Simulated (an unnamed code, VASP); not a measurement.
One calculation of BaTiO3, two programs

The input INCAR:

```
SYSTEM = BaTiO3
  PREC = Accurate
  ENCUT = 520
  EDIFF = 1E-7
  ISMEAR = 0
  SIGMA = 0.02
  LREAL = .False.
  LASPH = .True.
  NELM = 80
  ALGO = Normal
  ISIF = 2
  LWAVE = .False.
  LCHARG = .False.
  GGA = PE
  NBANDS = 28
```

The input KPOINTS:

```
regular mesh
0
Gamma
  8 8 8
  0 0 0
```

Contents of POSCAR:

```
BaTiO3
1.0
    4.0192509343      0.0000000000      0.0000000000
    0.0000000000      4.0192509343      0.0000000000
    0.0000000000      0.0000000000      3.8986734063
Ba Ti O
1 1 3
Direct
    0.5000000000      0.5000000000      0.5000000000
    0.0000000000      0.0000000000      0.0000000000
    0.5000000000      0.0000000000      0.0000000000
    0.0000000000      0.5000000000      0.0000000000
    0.0000000000      0.0000000000      0.5000000000
```

Input for the unnamed code:

```yaml
crystal:
  lattice:
    - [4.0192509343, 0.0, 0.0]
    - [0.0, 4.0192509343, 0.0]
    - [0.0, 0.0, 3.8986734063]
  atoms:
    - { symbol: Ba, position: [0.5, 0.5, 0.5] }
    - { symbol: Ti, position: [0.0, 0.0, 0.0] }
    - { symbol: O, position: [0.5, 0.0, 0.0] }
    - { symbol: O, position: [0.0, 0.5, 0.0] }
    - { symbol: O, position: [0.0, 0.0, 0.5] }
basis:
  ecutwfc: 420
kpoints:
  mp_grid: { grid: [8, 8, 8] }
  band_path: { path: [VBM, CBM], npoints: 2 }
hamiltonian:
  xc: pbe
scf:
  occupations: { method: gaussian, width: 0.02 }
output:
  forces: true
  stress: true
  eigenvalues: true
checkpoint:
  read: start.run
  write: ck
  compress: false
  write_wavefunctions: false
  write_every: 100000
```

Alike in both runs: task single point; functional PBE; k mesh 8 × 8 × 8; occupations gaussian, width 0.02 eV; no spin polarisation.

|  | VASP | unnamed code |
| --- | --- | --- |
| version | VASP 6.6.1 | unnamed code |
| potentials or method | VASP PAW PBE potentials, release 64 (Ba_sv, Ti_sv, O) | scalar-relativistic, plane waves, PAW |
| plane-wave cutoff (eV) | 520 | 420 |
| valence electrons in the cell | 40 | 40 |

```tsv
	VASP	unnamed code	unnamed code less VASP
gap on the k mesh at the Fermi level (eV)	1.71	1.78	+0.068
least direct gap on the mesh (eV)	1.84	1.88	+0.031
pressure (GPa)	7.5	5.6	-1.92
traceless stress, the component that is largest in VASP (GPa)	4.52	4.38	-0.139
```

Spin-orbit coupling is off throughout.

How long it took:

- unnamed code: 11 s of wall time on 1 thread of an Arm Neoverse V2, started by `dft run input.yaml --threads 1 --pin off --max-ram 2560MiB --backend cpu --events-out ev --progress --plain --runs-dir out`.

Each run was timed once on a host shared with other jobs, which can slow it. A time includes anything else that the run computed. The unnamed code was a development build. These times show the scale of the cost.
